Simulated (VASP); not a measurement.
# N (C2/m) in VASP: single point with r2SCAN

Aim: the single point of N with r2SCAN.

Everything below comes from runs of VASP 6.6.1. Logs are shortened: lines on timing, memory, paths and dates and some standing lists are left out, and cuts for length are marked.

**1. The cell of the first run**

It takes space group C2/m (No. 12, monoclinic). Conventional cell: a = 6.286 Å, b = 3.629 Å, c = 5.890 Å, α = 90.00°, β = 90.00°, γ = 90.00°. N (site symmetry m) has 12 N at 3.40 to 3.89 Å within 4.5 Å.

**2. Single point, r2SCAN, collinear spin, ferromagnetic start (atom 1 (N) moved by (-0.200, -0.200) A along y and z)**

Contents of POSCAR:

```
N
1.0
    3.6290016496      0.0000000000      0.0000000000
   -1.8145008248      3.1428076190      0.0000000000
    0.0000000000      0.0000000000      5.8900000000
N
2
Direct
    0.3015146501      0.6030293003      0.2160441426
    0.6666666667      0.3333333333      0.7500000000
```

Contents of INCAR.step1:

```
ALGO = Normal ; EDIFF = 1E-4
ENCUT = 520 ; GGA = PE
ISMEAR = 0 ; ISPIN = 2
LASPH = T ; LCHARG = F
LREAL = F ; LWAVE = T
MAGMOM = 3.2 3.2 ; NBANDS = 16
NELM = 150 ; PREC = Accurate
SIGMA = 0.05
```

Contents of INCAR.step2:

```
ALGO = Normal ; EDIFF = 1E-6
ENCUT = 520 ; ISIF = 2
ISMEAR = 0 ; ISPIN = 2
ISTART = 1 ; LASPH = T
LCHARG = F ; LMIXTAU = T
LORBIT = 11 ; LREAL = F
LWAVE = F ; MAGMOM = 3.2 3.2
METAGGA = R2SCAN ; NBANDS = 16
NELM = 150 ; PREC = Accurate
SIGMA = 0.05
```

Contents of KPOINTS:

```
k-points
0
Gamma
  6 6 4
```

Potentials or basis: VASP PAW PBE potentials, release 64 (N).

On the command line:

```console
> cat potpaw_PBE.64/N/POTCAR > POTCAR
> cp INCAR.step1 INCAR
> mpirun -np 1 vasp_std > vasp.out
> cp INCAR.step2 INCAR
> mpirun -np 1 vasp_std > vasp.out
```

OUTCAR:

```text
EDIFF = 1E-6
   ENCUT = 520
   ISIF = 2
   ISMEAR = 0
   ISPIN = 2
   ISTART = 1
   LASPH = T
   LORBIT = 11
   LREAL = F
   METAGGA = R2SCAN
   NELM = 150
   PREC = Accurate

 ion  position               nearest neighbor table
   1  0.302  0.603  0.216-
   2  0.667  0.333  0.750-

  LATTYP: Found a hexagonal cell.
 ALAT       =     3.6290016496
 C/A-ratio  =     1.6230359114

  Lattice vectors:

 A1 = (   3.6290016496,   0.0000000000,   0.0000000000)
 A2 = (  -1.8145008248,   3.1428076190,   0.0000000000)
 A3 = (   0.0000000000,   0.0000000000,   5.8900000000)

Analysis of symmetry for initial positions (statically):
=====================================================================
 Subroutine PRICEL returns:
 Original cell was already a primitive cell.

 Routine SETGRP: Setting up the symmetry group for a
 hexagonal supercell.

 Subroutine GETGRP returns: Found  4 space group operations
 (whereof  2 operations were pure point group operations)
 out of a pool of 24 trial point group operations.

The static configuration has the point symmetry C_1h.
 The point group associated with its full space group is C_2h.

Analysis of symmetry for dynamics (positions and initial velocities):
=====================================================================
 Subroutine PRICEL returns:
 Original cell was already a primitive cell.

 Routine SETGRP: Setting up the symmetry group for a
 hexagonal supercell.

 Subroutine GETGRP returns: Found  4 space group operations
 (whereof  2 operations were pure point group operations)
 out of a pool of 24 trial point group operations.

The dynamic configuration has the point symmetry C_1h.
 The point group associated with its full space group is C_2h.

Analysis of structural, dynamic, and magnetic symmetry:
=====================================================================
 Subroutine PRICEL returns:
 Original cell was already a primitive cell.

 Routine SETGRP: Setting up the symmetry group for a
 hexagonal supercell.

 Subroutine GETGRP returns: Found  4 space group operations
 (whereof  2 operations were pure point group operations)
 out of a pool of 24 trial point group operations.

The overall configuration has the point symmetry C_1h.
[... 117 lines left out ...]
   IALGO  =     38    algorithm
   IMIX   =      4    mixing-type and parameters
     AMIX     =   0.40;   BMIX     =  1.00
     AMIX_MAG =   1.60;   BMIX_MAG =  1.00
  volume/ion in A,a.u.               =      33.59       226.67
  Fermi-wavevector in a.u.,A,eV,Ry     =   0.867630  1.639584 10.242227  0.752782
  Thomas-Fermi vector in A             =   1.986192
   LORBIT       =     11    0 simple, 1 ext, 2 COOP (PROOUT), +10 PAW based schemes
   METAGGA = R2SCAN    functional components
   LHFCALC =     F    Hartree Fock is set to
   AEXX    =    0.0000 exact exchange contribution
   IVDW    =     0    specifies the selected vdW correction
   LEPSILON=     F    determine dielectric tensor
   LRPA    =     F    only Hartree local field effects (RPA)
 spin polarized calculation
 Gauss-broadening in eV      SIGMA  =   0.05
  energy-cutoff  :      520.00
  volume of cell :       67.18
 maximum number of plane-waves:      1834
   NGX = 13   NGY = 13   NGZ = 21

 number of electron       9.9999999 magnetization       5.9999999

 Free energy of the ion-electron system (eV)
  ---------------------------------------------------
  ext. energy  EPLUGINS =         0.00000000
  ---------------------------------------------------
  free energy    TOTEN  =        -8.86837826 eV

  energy without entropy =       -8.86837826  energy(sigma->0) =       -8.86837826

 E-fermi :  -5.7274     XC(G=0):  -5.3128

 val. band max:       -5.9838452924   @ k =   0.0000   0.0000   0.0000
 cond. band min:      -2.0732826213   @ k =   0.0000   0.0000   0.0000
 fundamental gap:      3.9105626711
 Fermi energy:        -5.7273986186

 spin component 1

 k-point     1 :       0.0000    0.0000    0.0000
  band No.  band energies     occupation
      1     -19.2492      1.00000
      2     -18.9432      1.00000
      3      -7.2075      1.00000
      4      -6.1661      1.00000
      5      -6.1151      1.00000
      6      -6.0366      1.00000
[... 435 lines left out ...]
      5      -6.5382      1.00000
      6      -6.3648      1.00000
[... 8 lines left out ...]
     15      12.9495      0.00000
     16      13.5404      0.00000

 [... further k-points ...]

 spin component 2

 k-point     1 :       0.0000    0.0000    0.0000
  band No.  band energies     occupation
      1     -13.2932      1.00000
      2     -12.7647      1.00000
      3      -2.0733      0.00000
      4      -0.1141      0.00000
      5      -0.0338      0.00000
      6       0.0948      0.00000
[... 435 lines left out ...]
      5      -0.8263      0.00000
      6      -0.4770      0.00000
[... 8 lines left out ...]
     15      15.4804      0.00000
     16      15.9197      0.00000

 [... further k-points ...]

------------------------ aborting loop because EDIFF is reached ----------------------------------------

  FORCE on cell =-STRESS in cart. coord.  units (eV):
  Direction    XX          YY          ZZ          XY          YZ          ZX
  --------------------------------------------------------------------------------------
  -------------------------------------------------------------------------------------
  Total        0.0939384      0.0591817      0.1138925      0.0000000      0.0139243      0.0000000
  in kB        2.2404408      1.4114900      2.7163480      0.0000000      0.3320950      0.0000000
  external PRESSURE =       2.1227596 kB  Pullay stress =       0.0000000 kB

 VOLUME and BASIS-vectors are now :
 -----------------------------------------------------------------------------
  energy-cutoff  :      520.00
  volume of cell :       67.18
      direct lattice vectors                 reciprocal lattice vectors
     3.629001650  0.000000000  0.000000000     0.275557880  0.159093416  0.000000000
    -1.814500825  3.142807619  0.000000000     0.000000000  0.318186832  0.000000000
     0.000000000  0.000000000  5.890000000     0.000000000  0.000000000  0.169779287

 POSITION                                       TOTAL-FORCE (eV/Angst)
 -----------------------------------------------------------------------------------
     -0.00000      1.89521      1.27250         0.000000      0.009399      0.049488
      1.81450      1.04760      4.41750         0.000000     -0.009399     -0.049488
 -----------------------------------------------------------------------------------
    total drift:                               -0.000000      0.000009      0.000006

  FREE ENERGIE OF THE ION-ELECTRON SYSTEM (eV)
  ---------------------------------------------------
  free  energy   TOTEN  =        -8.8683782581 eV

  energy  without entropy=       -8.8683782581  energy(sigma->0) =       -8.86837826

 total charge

# of ion       s       p       d       tot
------------------------------------------
    1        1.359   1.940   0.000   3.299
    2        1.359   1.940   0.000   3.299
--------------------------------------------------
tot          2.718   3.881   0.000   6.599

 magnetization (x)

# of ion       s       p       d       tot
------------------------------------------
    1        0.051   1.940   0.000   1.991
    2        0.051   1.940   0.000   1.991
--------------------------------------------------
tot          0.101   3.880   0.000   3.981
```

OUTCAR.step1:

```text
EDIFF = 1E-4
   ENCUT = 520
   GGA = PE
   ISMEAR = 0
   ISPIN = 2
[... 1159 lines left out ...]
 -----------------------------------------------------------------------------------
     -0.00000      1.89521      1.27250        -0.000000      0.008963      0.061576
      1.81450      1.04760      4.41750         0.000000     -0.008963     -0.061576
 -----------------------------------------------------------------------------------
    total drift:                               -0.000000      0.000009      0.000005

  FREE ENERGIE OF THE ION-ELECTRON SYSTEM (eV)
  ---------------------------------------------------
  free  energy   TOTEN  =        -6.1967718021 eV

  energy  without entropy=       -6.1967718021  energy(sigma->0) =       -6.19677180
```

OSZICAR.step1:

```text
N       E                     dE             d eps       ncg     rms          rms(c)
DAV:   1     0.435756984092E+02    0.43576E+02   -0.40664E+03  3008   0.488E+02
DAV:   2    -0.244606384473E+01   -0.46022E+02   -0.38733E+02  4296   0.111E+02
DAV:   3    -0.608410824243E+01   -0.36380E+01   -0.36276E+01  3464   0.317E+01
DAV:   4    -0.610781979552E+01   -0.23712E-01   -0.23710E-01  3856   0.324E+00
DAV:   5    -0.610796590721E+01   -0.14611E-03   -0.14611E-03  3504   0.230E-01    0.207E+00
DAV:   6    -0.613625137087E+01   -0.28285E-01   -0.79084E-02  3032   0.172E+00    0.940E-01
DAV:   7    -0.618604937608E+01   -0.49798E-01   -0.47812E-02  3016   0.156E+00    0.346E-01
DAV:   8    -0.619690593783E+01   -0.10857E-01   -0.40627E-03  3064   0.475E-01    0.136E-01
DAV:   9    -0.619668757519E+01    0.21836E-03   -0.49398E-04  3064   0.151E-01    0.835E-02
DAV:  10    -0.619677180211E+01   -0.84227E-04   -0.17938E-04  3072   0.101E-01
   1 F= -.61967718E+01 E0= -.61967718E+01  d E =-.209773E-12  mag=     6.0003
```

Run time: 6.5 min. Hardware: 1 thread of AMD EPYC 7R13, shared host; peak memory 0.26 GiB.

Results:

- Free energy: -8.8684 eV
- Pressure: 0.2 GPa
- Largest force: 0.050 eV/Å
- Band gap on the k mesh: 3.91 eV
- Net moment: 6.00 μB per cell
- Site moments: N +1.99 μB
- Valence electrons inside the program's atomic spheres: N 3.30

Forces on the atoms (eV/Å):
```
N    0.000  0.009  0.049
N    0.000 -0.009 -0.049
```

Caveat: the cell differs from its parent crystal (atom 1 (N) moved by (-0.200, -0.200) A along y and z); the nearest neighbours stand farther apart than a usual bond; the PAW data sets were made with another functional, which shifts forces and pressure a little. A k mesh can miss the band edges.
